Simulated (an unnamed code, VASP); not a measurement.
**Two plane-wave programs on Cu3Ag2Ir6Rh**

The input INCAR:

```
PREC     = Accurate       # precision mode
ENCUT    = 600            # plane-wave cutoff, eV
EDIFF    = 1E-6           # SCF threshold, eV
ISMEAR   = 0              # smearing method
SIGMA    = 0.1            # smearing width, eV
LREAL    = F              # projectors in reciprocal space
LASPH    = T              # aspherical terms in the spheres
NELM     = 80             # most SCF steps
ALGO     = Fast           # electronic algorithm
ISIF     = 3              # what is computed and relaxed
LWAVE    = F              # write WAVECAR
LCHARG   = F              # write CHGCAR
GGA      = PE             # functional
IBRION   = 2              # ionic algorithm
NSW      = 45             # ionic steps
EDIFFG   = -0.04          # ionic threshold
ISYM     = 0
```

KPOINTS

```
Automatic mesh
0
Gamma
  5 4 3
```

POSCAR

```
Cu3Ag2Ir6Rh
1.0
   -3.7934078896     -3.8588667829      0.0134731043
    0.0006345947      3.8447590839      3.9148907441
   -3.8050534578      3.8839854553     -3.9547517102
Cu Rh Ag Ir
3 1 2 6
Direct
    0.3187764696      0.1507278104      0.6720278637
    0.6782890127      0.3392808376      0.3252067266
    0.3251969002      0.6655441039      0.6746605873
    0.1794433543      0.8497814466      0.3241571033
    0.1864675443      0.3528224145      0.3538491579
    0.8160836657      0.6477038051      0.6530839182
    0.5024046757      0.0043547572      0.9973329558
    0.9979668088      0.0083738173      0.0013681880
    0.8088491035      0.1431945803      0.6652558410
    0.4941764380      0.4923500045      0.0052006488
    0.0006496194      0.4985119161      0.9936918434
    0.6802412579      0.8581810689      0.3226534855
```

Input for the unnamed code:

```yaml
crystal:
  lattice:
    - [-3.7934078896, -3.8588667829, 0.0134731043]
    - [0.0006345947, 3.8447590839, 3.9148907441]
    - [-3.8050534578, 3.8839854553, -3.9547517102]
  atoms:
    - { symbol: Cu, position: [0.3187764696, 0.1507278104, 0.6720278637] }
    - { symbol: Cu, position: [0.6782890127, 0.3392808376, 0.3252067266] }
    - { symbol: Cu, position: [0.3251969002, 0.6655441039, 0.6746605873] }
    - { symbol: Rh, position: [0.1794433543, 0.8497814466, 0.3241571033] }
    - { symbol: Ag, position: [0.1864675443, 0.3528224145, 0.3538491579] }
    - { symbol: Ag, position: [0.8160836657, 0.6477038051, 0.6530839182] }
    - { symbol: Ir, position: [0.5024046757, 0.0043547572, 0.9973329558] }
    - { symbol: Ir, position: [0.9979668088, 0.0083738173, 0.001368188] }
    - { symbol: Ir, position: [0.8088491035, 0.1431945803, 0.665255841] }
    - { symbol: Ir, position: [0.494176438, 0.4923500045, 0.0052006488] }
    - { symbol: Ir, position: [0.0006496194, 0.4985119161, 0.9936918434] }
    - { symbol: Ir, position: [0.6802412579, 0.8581810689, 0.3226534855] }
  symmetry: { detect: false }
basis:
  ecutwfc: 420
kpoints:
  mp_grid: { grid: [5, 4, 3] }
hamiltonian:
  xc: pbe
scf:
  occupations: { method: gaussian, width: 0.1 }
  lower_state_search: "off"
output:
  forces: true
  stress: true
  eigenvalues: true
relax:
  adjacent_minimum: "off"
  f_tol: 0.04
  max_steps: 25
  cell: { stress_tol: 0.3 }
```

Alike in both runs: task relaxation of cell and atoms; functional PBE; k mesh 5 × 4 × 3; occupations gaussian, width 0.1 eV; no spin polarisation.

|  | VASP | unnamed code |
| --- | --- | --- |
| version | VASP 6.6.1 | unnamed code |
| potentials or method | VASP PAW PBE potentials, release 64 (Cu, Rh_pv, Ag, Ir) | scalar-relativistic, plane waves, PAW |
| plane-wave cutoff (eV) | 600 | 420 |
| valence electrons in the cell | 124 | 214 |

```csv
,VASP,unnamed code,unnamed code less VASP
"gap on the k mesh at the Fermi level, each at its own relaxed structure (eV)",none,none,-
relaxed volume (Å³/atom),14.44,14.43,-0.010
relaxed length of the cell vector where the two differ most in proportion (Å),6.717,6.712,-0.0049
```

A gap of «none» marks a metal or a gap that the smearing closes. VASP's potentials hold 124 valence electrons a cell and the unnamed code's 214, so a difference there can come from the potentials and not from the codes.

Neither program's run includes spin-orbit coupling.

Cost of the runs:

|  | unnamed code | VASP |
| --- | --- | --- |
| wall time | 39 s | not given |
| run on | 4 threads | 1 core |
| processor | Intel Xeon Platinum 8559C (Emerald Rapids) | virtual AMD Turin |
| launch command | `dft run input.yaml --threads 4 --pin off --max-ram 9216MiB --backend cpu --events-out ev --progress --plain --runs-dir out` | `mpirun -np 1 vasp_std > vasp.out` |

Each time is that of a single run on a host shared with other jobs, which can slow it. The unnamed code's time covers its whole relaxation, of 4 steps. The unnamed code was a development build.
